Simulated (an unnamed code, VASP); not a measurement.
**Two plane-wave programs on Co**

```
Co
1.0
     2.45932    0.00000    0.00000
    -1.22966    2.12984    0.00000
     0.00000    0.00000    3.97467
Co
2
Direct
  0.33333 0.66667 0.25000
  0.66667 0.33333 0.75000
```

Alike in both runs: task single point; functional LDA; k mesh 24 × 24 × 13; occupations fermi-dirac, width 0.05 eV; collinear spin.

|  | VASP | unnamed code |
| --- | --- | --- |
| version | VASP 6.6.1 | unnamed code |
| potentials or method | VASP PAW LDA potentials, release 64 (Co) | plane waves (420 eV) with PAW, scalar-relativistic |
| plane-wave cutoff (eV) | 520 | 420 |
| valence electrons in the cell | 18 | 34 |

The unnamed code gave:

* pressure (GPa): -9.7
* traceless stress, the component that is largest in VASP (GPa): -0.32
* net moment per atom (μB): 1.54
* size of the moment on the site where the two differ most (μB): 1.59

**Question.** Estimate VASP's values.

**Answer.** Pressure (GPa): -10.7; traceless stress, the component that is largest in VASP (GPa): -0.46; net moment per atom (μB): 1.52; size of the moment on the site where the two differ most (μB): 1.52.

The unnamed code warns that its potentials were made for another functional, while VASP's fit it. LDA's correlation is that of Perdew and Zunger in VASP and of Perdew and Wang (1992) in the unnamed code. Site moments also hang on the region over which each program counts them. VASP's potentials hold 18 valence electrons a cell and the unnamed code's 34, so a difference there can come from the potentials and not from the codes.
